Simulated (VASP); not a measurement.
**MgSnO2: relaxation of cell and atoms with PBE**

The system is MgSnO2.

```
CELL_PARAMETERS angstrom
4.01461 -0.03730 -0.02284
-0.03730 4.02876 0.00451
-0.05363 0.01060 9.46494
ATOMIC_POSITIONS crystal
Mg 0.00048 0.47722 0.50192
Mg 0.50893 0.98994 0.51347
Sn 0.00030 0.54252 0.12520
Sn 0.54233 0.01938 0.88957
O 0.52075 0.51665 0.48823
O 0.98595 0.01457 0.48004
O 0.47839 0.46829 0.01548
O 0.96287 0.97142 0.98609
```

```yaml
Program: VASP 6.6.1
Task: relaxation of cell and atoms
Functional: PBE
Potentials_or_basis: VASP PAW PBE potentials, release 64 (Mg, Sn_d, O)
Cutoff: 600 eV
k_mesh: 4 × 4 × 2
Occupations: gaussian, width 0.1 eV
Spin: no spin polarisation
Dipole_correction: no
Further_INCAR_settings: ALGO = Normal; EDIFF = 1e-06; IBRION = 2; EDIFFG = -0.025; NSW = 80; ISIF = 3
```

- Relaxed volume: 17.88 Å³/atom
- Relaxed cell: a = 3.789 Å, b = 3.985 Å, c = 9.477 Å, α = 89.93°, β = 90.79°, γ = 90.01°
- Space group after relaxing (to 0.1 Å): P2_1/m (No. 11)
- Energy gained by relaxing: 145.4 meV/atom
- Ionic steps: 44
- Pressure after relaxing: 0.0 GPa
- Largest force after relaxing: 0.015 eV/Å
- Band gap on the k mesh: 1.95 eV (least direct gap 1.98 eV)

Forces in eV/Å, atoms in the order of the input:
```
Mg  -0.009  0.002 -0.002
Mg   0.006 -0.009  0.001
Sn  -0.002  0.004  0.010
Sn   0.000 -0.005  0.005
O    0.007  0.008 -0.010
O   -0.005 -0.001 -0.007
O    0.001  0.000  0.010
O    0.002  0.001 -0.008
```

Step by step:
```csv
step,energy change (eV),largest force (eV/Å),pressure (GPa),volume (Å³)
1,0.0000,3.2252,1.03,153.07
3,-0.6945,0.8690,-3.76,155.54
5,-0.9037,0.6647,0.73,147.43
7,-0.9913,0.5386,0.13,147.04
9,-1.0384,0.3048,-0.83,147.43
11,-1.0573,0.3030,0.44,145.19
13,-1.0688,0.1962,-0.05,145.46
15,-1.0734,0.1230,-0.16,145.36
17,-1.0759,0.1305,0.22,144.61
19,-1.0803,0.2460,-0.44,144.94
21,-1.0836,0.2465,-0.44,144.69
23,-1.0921,0.2443,-0.48,143.53
25,-1.1049,0.2332,0.82,141.15
27,-1.1262,0.2818,0.44,140.89
29,-1.1306,0.3871,0.19,140.74
31,-1.1483,0.2283,-0.37,141.16
33,-1.1545,0.1233,0.47,140.30
35,-1.1595,0.0721,0.02,141.34
37,-1.1610,0.0601,0.05,141.71
39,-1.1619,0.0492,0.06,142.08
41,-1.1625,0.0547,-0.08,142.67
43,-1.1630,0.0469,0.06,142.85
44,-1.1632,0.0147,-0.02,143.06
```

Final structure:
```
Mg Sn O
1.0
     3.78843    0.00001   -0.02711
    -0.00059    3.98511    0.00333
    -0.06295    0.00438    9.47661
Mg Sn O
2 2 4
Direct
  0.00158 0.50008 0.47680
  0.50275 0.00005 0.52519
  0.00212 0.49934 0.12133
  0.49366 0.00066 0.87655
  0.50379 0.49983 0.54482
  0.00054 0.00015 0.45739
  0.49758 0.49994 0.99356
  0.99798 0.99995 0.00435
```

Levels at points of the mesh, in eV from the valence-band top:
| k point | band 26 | band 27 | band 28 | band 29 | band 30 | band 31 |
| --- | --- | --- | --- | --- | --- | --- |
| (0.00, 0.00, 0.00) | -0.72 | -0.70 | -0.03 | 1.95 | 2.74 | 4.79 |
| (0.50, 0.00, 0.00) | -1.53 | -0.39 | -0.36 | 2.67 | 2.69 | 5.02 |
| (0.00, 0.50, 0.00) | -1.10 | -1.02 | -1.02 | 3.17 | 3.19 | 4.65 |
| (0.50, 0.50, 0.00) | -1.24 | -0.67 | -0.66 | 2.53 | 2.54 | 5.02 |
| (0.00, 0.00, 0.50) | -0.72 | -0.70 | -0.48 | 2.24 | 2.87 | 4.82 |
| (0.50, 0.00, 0.50) | -1.57 | -0.33 | -0.30 | 2.65 | 2.67 | 5.08 |
| (0.00, 0.50, 0.50) | -1.20 | -0.88 | -0.87 | 3.09 | 3.11 | 4.80 |
| (0.50, 0.50, 0.50) | -1.27 | -0.70 | -0.69 | 2.74 | 2.75 | 4.62 |

Wall time 50 min on 1 thread of Oxide Virtual Turin-like Processor, with other jobs on the host, peak memory 0.33 GiB.

Caveat: spin-orbit coupling is left out, which moves the levels of the heavy elements. A k mesh can miss the band edges.
